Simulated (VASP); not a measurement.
# TiO (P-6m2) in VASP: further runs

Runs on TiO. Level: PBEsol. Tasks: single point.

All numbers are computed with VASP 6.6.1; they aren't measurements. Logs are shortened: lines on timing, memory, paths and dates and some standing lists are left out, and cuts for length are marked.

### Step 1. The cell of the first run

Symmetry: P-6m2, No. 187, hexagonal system. Conventional cell: a = 2.944 Å, b = 2.944 Å, c = 2.507 Å, α = 90.00°, β = 90.00°, γ = 120.00°. Within 2.8 Å of Ti (site symmetry -6m2) lie 6 O at 2.11 Å and 2 Ti at 2.51 Å. Within 2.8 Å of O (site symmetry -6m2) lie 6 Ti at 2.11 Å and 2 O at 2.51 Å.

### Step 2. Single point, PBEsol

The input, INCAR:

```
PREC = Accurate
ENCUT = 520
EDIFF = 1E-6
ISMEAR = 0
SIGMA = 0.15
LREAL = False
LASPH = True
NELM = 80
ALGO = Normal
ISIF = 2
LWAVE = False
LCHARG = False
GGA = PS
NBANDS = 16
```

The input, KPOINTS:

```
regular mesh
0
Gamma
  30 30 24
```

The input, POSCAR:

```
TiO
1.0
    2.9441352714      0.0000000000      0.0000000000
   -1.4720676357      2.5496959372      0.0000000000
    0.0000000000      0.0000000000      2.5071723148
Ti O
1 1
Direct
    0.6666666667      0.3333333333      0.0000000000
    0.0000000000      0.0000000000      0.5000000000
```

Potentials or basis: VASP PAW PBE potentials, release 64 (Ti_sv, O).

Started as:

```sh
$ cat potpaw_PBE.64/Ti_sv/POTCAR potpaw_PBE.64/O/POTCAR > POTCAR
$ mpirun -np 1 vasp_std > vasp.out
```

OUTCAR:

```text
PREC = Accurate
   ENCUT = 520
   EDIFF = 1E-6
   ISMEAR = 0
   LREAL = False
   LASPH = True
   NELM = 80
   ISIF = 2
   GGA = PS

 ion  position               nearest neighbor table
   1  0.667  0.333  0.000-   2 2.11   2 2.11   2 2.11   2 2.11   2 2.11   2 2.11
   2  0.000  0.000  0.500-   1 2.11   1 2.11   1 2.11   1 2.11   1 2.11   1 2.11

  LATTYP: Found a hexagonal cell.
 ALAT       =     2.9441352714
 C/A-ratio  =     0.8515819022

  Lattice vectors:

 A1 = (   2.9441352714,   0.0000000000,   0.0000000000)
 A2 = (  -1.4720676357,   2.5496959372,   0.0000000000)
 A3 = (   0.0000000000,   0.0000000000,   2.5071723148)

Analysis of symmetry for initial positions (statically):
=====================================================================
 Subroutine PRICEL returns:
 Original cell was already a primitive cell.

 Routine SETGRP: Setting up the symmetry group for a
 hexagonal supercell.

 Subroutine GETGRP returns: Found 12 space group operations
 (whereof 12 operations were pure point group operations)
 out of a pool of 24 trial point group operations.

The static configuration has the point symmetry D_3h.

Analysis of symmetry for dynamics (positions and initial velocities):
=====================================================================
 Subroutine PRICEL returns:
 Original cell was already a primitive cell.

 Routine SETGRP: Setting up the symmetry group for a
 hexagonal supercell.

 Subroutine GETGRP returns: Found 12 space group operations
 (whereof 12 operations were pure point group operations)
 out of a pool of 24 trial point group operations.

The dynamic configuration has the point symmetry D_3h.

 Subroutine INISYM returns: Found 12 space group operations
 (whereof 12 operations are pure point group operations),
 and found     1 'primitive' translations

----------------------------------------------------------------------------------------

                                     Primitive cell

  volume of cell :      18.8205

  direct lattice vectors                    reciprocal lattice vectors
     2.944135271  0.000000000  0.000000000     0.339658306  0.196101815  0.000000000
    -1.472067636  2.549695937  0.000000000     0.000000000  0.392203629  0.000000000
     0.000000000  0.000000000  2.507172315     0.000000000  0.000000000  0.398855713

  length of vectors
     2.944135271  2.944135271  2.507172315     0.392203629  0.392203629  0.398855713

  position of ions in fractional coordinates (direct lattice)
     0.666666667  0.333333333  0.000000000
     0.000000000  0.000000000  0.500000000

  ion indices of the primitive-cell ions
   primitive index   ion index
                 1           1
                 2           2

----------------------------------------------------------------------------------------

 KPOINTS: regular mesh

Automatic generation of k-mesh.
 Grid dimensions read from file:
 generate k-points for:   30   30   24

 Generating k-lattice:

  Cartesian coordinates                     Fractional coordinates (reciprocal lattice)
     0.011321944  0.006536727  0.000000000     0.033333333  0.000000000  0.000000000
     0.000000000  0.013073454  0.000000000     0.000000000  0.033333333  0.000000000
     0.000000000  0.000000000  0.016618988     0.000000000  0.000000000  0.041666667

  Length of vectors
     0.013073454  0.013073454  0.016618988

  Shift w.r.t. Gamma in fractional coordinates (k-lattice)
     0.000000000  0.000000000  0.000000000

 Subroutine IBZKPT returns following result:
 ===========================================

 Found   1183 irreducible k-points:

 Following reciprocal coordinates:
            Coordinates               Weight
  0.000000  0.000000  0.000000      1.000000
  0.033333 -0.000000  0.000000      6.000000
  0.066667 -0.000000  0.000000      6.000000
  0.100000  0.000000  0.000000      6.000000
  0.133333 -0.000000  0.000000      6.000000
  0.166667 -0.000000  0.000000      6.000000
[... 16 lines left out ...]
  0.233333  0.033333  0.000000     12.000000
  0.266667  0.033333  0.000000     12.000000
 [... further k-points ...]
   k-points           NKPTS =   1183   k-points in BZ     NKDIM =   1183   number of bands    NBANDS=     16
   number of dos      NEDOS =    301   number of ions     NIONS =      2
   total plane-waves  NPLWV =  11520
   dimension x,y,z NGX =    24 NGY =   24 NGZ =   20
   dimension x,y,z NGXF=    48 NGYF=   48 NGZF=   40
   ions per type =               1   1
   NGX,Y,Z   is equivalent  to a cutoff of  13.55, 13.55, 13.26 a.u.
   NGXF,Y,Z  is equivalent  to a cutoff of  27.10, 27.10, 26.52 a.u.
 SYSTEM =  unknown system
   PREC   = accura    normal or accurate (medium, high low for compatibility)
   ISTART =      0    job   : 0-new  1-cont  2-samecut
   ICHARG =      2    charge: 1-file 2-atom 10-const
   ISPIN  =      1    spin polarized calculation?
   LNONCOLLINEAR =      F non collinear calculations
   LSORBIT =      F    spin-orbit coupling
   LASPH  =      T    aspherical Exc in radial PAW
   ENCUT  =  520.0 eV  38.22 Ry    6.18 a.u.   5.47  5.47  4.66*2*pi/ulx,y,z
   NELM   =     80;   NELMIN=  2; NELMDL= -5     # of ELM steps
   EDIFF  = 0.1E-05   stopping-criterion for ELM
   LREAL  =      F    real-space projection
   EDIFFG = 0.1E-04   stopping-criterion for IOM
   NSW    =      0    number of steps for IOM
   IBRION =     -1    ionic relax: 0-MD 1-quasi-New 2-CG
   NFREE  =      0    steps in history (QN), initial steepest desc. (CG)
   ISIF   =      2    stress and relaxation
   ISYM   =      2    0-nonsym 1-usesym 2-fastsym
   POTIM  = 0.5000    time-step for ionic-motion
   TEBEG  =    0.0;   TEEND  =   0.0 temperature during run
   PSTRESS=    0.0 pullay stress
   NELECT =      18.0000    total number of electrons
   NUPDOWN=      -1.0000    fix difference up-down
   EMIN   =  10.00;   EMAX   =-10.00  energy-range for DOS
   EFERMI =   0.00;   METHOD = LEGACY
   ISMEAR =     0;   SIGMA  =   0.15  broadening in eV -4-tet -1-fermi 0-gaus
   EFERMI_NEDOS =   21; number of points for ismear=-14 and -15
   IALGO  =     38    algorithm
   IMIX   =      4    mixing-type and parameters
     AMIX     =   0.40;   BMIX     =  1.00
     AMIX_MAG =   1.60;   BMIX_MAG =  1.00
  volume/ion in A,a.u.               =       9.41        63.50
  Fermi-wavevector in a.u.,A,eV,Ry     =   1.612955  3.048043 35.397236  2.601623
  Thomas-Fermi vector in A             =   2.708102
   LORBIT       =      0    0 simple, 1 ext, 2 COOP (PROOUT), +10 PAW based schemes
   GGA     = PS    functional components
   LHFCALC =     F    Hartree Fock is set to
   AEXX    =    0.0000 exact exchange contribution
   IVDW    =     0    specifies the selected vdW correction
   LEPSILON=     F    determine dielectric tensor
   LRPA    =     F    only Hartree local field effects (RPA)
 non-spin polarized calculation
 Gauss-broadening in eV      SIGMA  =   0.15
  energy-cutoff  :      520.00
  volume of cell :       18.82
 maximum number of plane-waves:       526
 NGX is ok and might be reduce to    24
   NGX = 11   NGY = 11   NGZ =  9

 number of electron      17.9999992 magnetization

 Free energy of the ion-electron system (eV)
  ---------------------------------------------------
  ext. energy  EPLUGINS =         0.00000000
  ---------------------------------------------------
  free energy    TOTEN  =       -18.31562023 eV

  energy without entropy =      -18.30994069  energy(sigma->0) =      -18.31278046

 E-fermi :  11.6921     XC(G=0): -13.2177

 val. band max:       11.6909834504   @ k =   0.3333   0.2667   0.4583
 cond. band min:      11.6936989622   @ k =   0.3000   0.3000   0.1250
 fundamental gap:      0.0027155118
 Fermi energy:        11.6921033175

 k-point     1 :       0.0000    0.0000    0.0000
  band No.  band energies     occupation
      1     -45.7754      2.00000
      2     -21.8361      2.00000
      3     -21.8361      2.00000
      4     -21.5945      2.00000
      5     -10.4991      2.00000
      6       4.8483      2.00000
[... 8 lines left out ...]
     15      26.9654      0.00000
     16      27.1708      0.00000

 k-point     2 :       0.0333   -0.0000    0.0000
  band No.  band energies     occupation
      1     -45.7744      2.00000
      2     -21.8446      2.00000
      3     -21.8376      2.00000
      4     -21.5937      2.00000
      5     -10.4859      2.00000
      6       4.8062      2.00000
[... 8 lines left out ...]
     15      26.6648      0.00000
     16      27.1990      0.00000

 k-point     3 :       0.0667   -0.0000    0.0000
  band No.  band energies     occupation
      1     -45.7715      2.00000
      2     -21.8695      2.00000
      3     -21.8422      2.00000
      4     -21.5915      2.00000
      5     -10.4476      2.00000
      6       4.6859      2.00000
[... 8 lines left out ...]
     15      26.2949      0.00000
     16      27.2824      0.00000

 k-point     4 :       0.1000    0.0000    0.0000
  band No.  band energies     occupation
      1     -45.7668      2.00000
      2     -21.9097      2.00000
      3     -21.8496      2.00000
      4     -21.5879      2.00000
      5     -10.3857      2.00000
      6       4.5028      2.00000
[... 8 lines left out ...]
     15      25.9447      0.00000
     16      27.4176      0.00000

 k-point     5 :       0.1333   -0.0000    0.0000
  band No.  band energies     occupation
      1     -45.7605      2.00000
      2     -21.9629      2.00000
      3     -21.8595      2.00000
      4     -21.5831      2.00000
      5     -10.3034      2.00000
      6       4.2769      2.00000
[... 8 lines left out ...]
     15      25.6220      0.00000
     16      27.5986      0.00000

 k-point     6 :       0.1667   -0.0000    0.0000
  band No.  band energies     occupation
      1     -45.7528      2.00000
      2     -22.0265      2.00000
      3     -21.8714      2.00000
      4     -21.5772      2.00000
      5     -10.2043      2.00000
      6       4.0275      2.00000
[... 8 lines left out ...]
     15      25.3268      0.00000
     16      27.8174      0.00000

 k-point     7 :       0.2000    0.0000    0.0000
  band No.  band energies     occupation
      1     -45.7441      2.00000
      2     -22.0973      2.00000
      3     -21.8848      2.00000
      4     -21.5707      2.00000
      5     -10.0932      2.00000
      6       3.7716      2.00000
[... 8 lines left out ...]
     15      25.0535      0.00000
     16      28.0631      0.00000

 k-point     8 :       0.2333    0.0000    0.0000
  band No.  band energies     occupation
      1     -45.7349      2.00000
      2     -22.1720      2.00000
      3     -21.8992      2.00000
      4     -21.5636      2.00000
      5      -9.9751      2.00000
      6       3.5221      2.00000
[... 8 lines left out ...]
     15      24.7915      0.00000
     16      28.2600      0.00000

 k-point     9 :       0.2667   -0.0000    0.0000
  band No.  band energies     occupation
      1     -45.7254      2.00000
      2     -22.2474      2.00000
      3     -21.9138      2.00000
      4     -21.5564      2.00000
      5      -9.8551      2.00000
      6       3.2890      2.00000
[... 8 lines left out ...]
     15      24.5263      0.00000
     16      28.0663      0.00000
[... 172 lines left out ...]
 k-point    19 :       0.1000    0.0333    0.0000
  band No.  band energies     occupation
      1     -45.7631      2.00000
      2     -21.9400      2.00000
      3     -21.8559      2.00000
      4     -21.5851      2.00000
      5     -10.3381      2.00000
      6       4.3719      2.00000
[... 8 lines left out ...]
     15      25.7497      0.00000
     16      27.5088      0.00000

 k-point    20 :       0.1333    0.0333    0.0000
  band No.  band energies     occupation
      1     -45.7561      2.00000
      2     -21.9980      2.00000
      3     -21.8671      2.00000
      4     -21.5798      2.00000
      5     -10.2474      2.00000
      6       4.1367      2.00000
[... 8 lines left out ...]
     15      25.4532      0.00000
     16      27.6951      0.00000

 k-point    21 :       0.1667    0.0333    0.0000
  band No.  band energies     occupation
      1     -45.7480      2.00000
      2     -22.0648      2.00000
      3     -21.8802      2.00000
      4     -21.5736      2.00000
      5     -10.1423      2.00000
      6       3.8869      2.00000
[... 8 lines left out ...]
     15      25.1786      0.00000
     16      27.8991      0.00000

 k-point    22 :       0.2000    0.0333    0.0000
  band No.  band energies     occupation
      1     -45.7390      2.00000
      2     -22.1371      2.00000
      3     -21.8946      2.00000
      4     -21.5668      2.00000
      5     -10.0277      2.00000
      6       3.6373      2.00000
[... 8 lines left out ...]
     15      24.9192      0.00000
     16      28.0642      0.00000

 k-point    23 :       0.2333    0.0333    0.0000
  band No.  band energies     occupation
      1     -45.7296      2.00000
      2     -22.2116      2.00000
      3     -21.9095      2.00000
      4     -21.5596      2.00000
      5      -9.9087      2.00000
      6       3.3993      2.00000
[... 8 lines left out ...]
     15      24.6629      0.00000
     16      28.0497      0.00000

 k-point    24 :       0.2667    0.0333    0.0000
  band No.  band energies     occupation
      1     -45.7202      2.00000
      2     -22.2851      2.00000
      3     -21.9244      2.00000
      4     -21.5525      2.00000
      5      -9.7904      2.00000
      6       3.1811      2.00000
[... 8 lines left out ...]
     15      24.3944      0.00000
     16      27.8946      0.00000

 [... further k-points ...]
[... 5 lines left out ...]
  --------------------------------------------------------------------------------------
  -------------------------------------------------------------------------------------
  Total       -1.8780940     -1.8780940      6.5793350      0.0000000      0.0000000      0.0000000
  in kB     -159.8812633   -159.8812633    560.0957089      0.0000000      0.0000000      0.0000000
  external PRESSURE =      80.1110608 kB  Pullay stress =       0.0000000 kB

 VOLUME and BASIS-vectors are now :
 -----------------------------------------------------------------------------
  energy-cutoff  :      520.00
  volume of cell :       18.82
      direct lattice vectors                 reciprocal lattice vectors
     2.944135271  0.000000000  0.000000000     0.339658306  0.196101815  0.000000000
    -1.472067636  2.549695937  0.000000000     0.000000000  0.392203629  0.000000000
     0.000000000  0.000000000  2.507172315     0.000000000  0.000000000  0.398855713

 POSITION                                       TOTAL-FORCE (eV/Angst)
 -----------------------------------------------------------------------------------
      1.47207      0.84990      0.00000         0.000000     -0.000000      0.000000
      0.00000      0.00000      1.25359        -0.000000      0.000000      0.000000
 -----------------------------------------------------------------------------------
    total drift:                               -0.000000      0.000000      0.000000

  FREE ENERGIE OF THE ION-ELECTRON SYSTEM (eV)
  ---------------------------------------------------
  free  energy   TOTEN  =       -18.3156202342 eV

  energy  without entropy=      -18.3099406939  energy(sigma->0) =      -18.31278046
```

Wall time 2.7 min (1 thread of Intel Xeon Platinum 8488C (Sapphire Rapids), shared host); peak memory 0.44 GiB.

Results:

```
Free energy            : -18.3156 eV
Pressure               : 8.0 GPa
Band gap on the k mesh : zero (bands 9 and 10 overlap by 0.81 eV)
```

Levels at points of the mesh, in eV from the Fermi level:
```csv
k point,band 6,band 7,band 8,band 9,band 10,band 11,band 12,band 13
"(0.00, 0.00, 0.00)",-6.84,-6.84,-4.48,-2.98,0.89,2.33,2.33,2.55
"(0.50, 0.00, 0.00)",-9.21,-6.17,-5.40,-2.66,1.12,2.23,2.53,3.36
"(0.00, 0.00, 0.50)",-9.74,-6.23,-6.23,0.14,0.14,1.23,1.23,2.47
"(0.50, 0.00, 0.50)",-8.64,-7.79,-7.48,-0.08,1.56,2.61,3.37,3.69
```

Caveat: the cell stands under pressure; the PAW data sets were made with another functional, which shifts forces and pressure a little; semilocal functionals often make such compounds metallic where correlation or magnetic order opens a gap, which also shifts bond lengths.

### Step 3. Single point, PBEsol

The input, INCAR:

```
SYSTEM = TiO
PREC     = Accurate       ! precision mode
ENCUT    = 520            ! plane-wave cutoff, eV
EDIFF    = 1E-6           ! SCF threshold, eV
ISMEAR   = 0              ! smearing method
SIGMA    = 0.15           ! smearing width, eV
LREAL    = .FALSE.        ! projectors in reciprocal space
LASPH    = .TRUE.         ! aspherical terms in the spheres
NELM     = 60             ! most SCF steps
ALGO     = Normal         ! electronic algorithm
ISIF     = 2              ! what is computed and relaxed
LWAVE    = .FALSE.        ! write WAVECAR
LCHARG   = .FALSE.        ! write CHGCAR
GGA      = PS             ! functional
NBANDS   = 16             ! bands
```

The input, KPOINTS:

```
regular mesh
0
G
  30 30 24
  0 0 0
```

The input, POSCAR:

```
TiO
1.0
    2.6244420451      0.0000000000      0.0000000000
   -1.3122210226      2.2728334818      0.0000000000
    0.0000000000      0.0000000000      3.1551915516
Ti O
1 1
Direct
    0.6666666667      0.3333333333      0.0000000000
    0.0000000000      0.0000000000      0.5000000000
```

Potentials or basis: VASP PAW PBE potentials, release 64 (Ti_sv, O).

Started as:

```sh
$ cat potpaw_PBE.64/Ti_sv/POTCAR potpaw_PBE.64/O/POTCAR > POTCAR
$ mpirun -np 1 vasp_std > vasp.out
```

It took 3.7 min on 1 thread of Intel Xeon Platinum 8488C (Sapphire Rapids), shared host; peak memory 0.43 GiB.

It converged, with:

- Free energy: -18.2080 eV
- Pressure: -0.6 GPa
- Band gap on the k mesh: zero (bands 9 and 10 overlap by 0.05 eV)

Stress tensor (GPa, compression positive):
```
 26.71   0.00   0.00
  0.00  26.71   0.00
  0.00   0.00 -55.24
```

Levels at points of the mesh, in eV from the Fermi level:
| k point | band 7 | band 8 | band 9 | band 10 | band 11 | band 12 |
| --- | --- | --- | --- | --- | --- | --- |
| (0.00, 0.00, 0.00) | -3.57 | -3.57 | -3.19 | 1.50 | 1.50 | 2.68 |
| (0.50, 0.00, 0.00) | -6.61 | -3.71 | -2.56 | 1.93 | 2.73 | 3.30 |
| (0.00, 0.00, 0.50) | -3.26 | -3.26 | -0.62 | 0.30 | 0.30 | 2.95 |
| (0.50, 0.00, 0.50) | -6.93 | -4.79 | -1.22 | 1.76 | 2.91 | 3.92 |

Caveat: the PAW data sets were made with another functional, which shifts forces and pressure a little; semilocal functionals often make such compounds metallic where correlation or magnetic order opens a gap, which also shifts bond lengths.

(Part 1 of 2 ends here.)
